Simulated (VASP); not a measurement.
Runs of VASP 6.6.1 on Na3Cd2. It takes space group Pmmm (No. 47, orthorhombic). The conventional cell has a = 5.559 Å, b = 6.838 Å, c = 8.243 Å, α = 90.00°, β = 90.00°, γ = 90.00°. Within 3.7 Å of Na (site symmetry mmm) lie 2 Cd at 2.78 Å. Na (site symmetry mmm) has 2 Na at 2.78 Å within 3.7 Å. Within 3.7 Å of Na (site symmetry mmm) lie 2 Na at 2.78 Å. Cd (site symmetry mmm) has 2 Cd at 3.42 Å and 4 Na at 4.41 Å within 4.5 Å. Within 3.7 Å of Cd (site symmetry mmm) lie 2 Na at 2.78 Å and 2 Cd at 3.42 Å. 

| level | cutoff (eV) | gap on the mesh (eV) | pressure (GPa) |
| --- | --- | --- | --- |
| PBEsol | 500 | none | 0.1 |
| RPBE | 500 | none | 0.8 |
| PBE+D3(BJ) | 500 | none | 0.3 |
| PBE | 520 | none | (a) |

Alike in all rows: task single point; potentials or basis VASP PAW PBE potentials, release 64 (Na_pv, Cd); no spin polarisation; cell as given; k mesh 3 × 3 × 3; smearing fermi-dirac 0.035 eV.

Task: Estimate the missing entries.

Result: (a) 0.4.

Caveats: all runs use coarse meshes; the PAW data sets were made with another functional, which shifts forces and pressure a little (at least some runs).

A k mesh can miss the band edges, and the runs leave out spin-orbit coupling on Cd.

A gap of «none» marks levels without a gap at the run's occupations.

Wall-clock times with 5 atoms in the input: PBE+D3(BJ) single point, 58 s; PBE single point, 65 s; RPBE single point, 74 s; PBEsol single point, 1.9 min. They ran on one MPI rank of AMD EPYC 7R13 (Zen 3) or Intel Xeon (Emerald Rapids). Launch command: `mpirun -np 1 vasp_std > vasp.out`. This isn't a like-for-like benchmark. The hosts were shared with other jobs, which can slow a run.
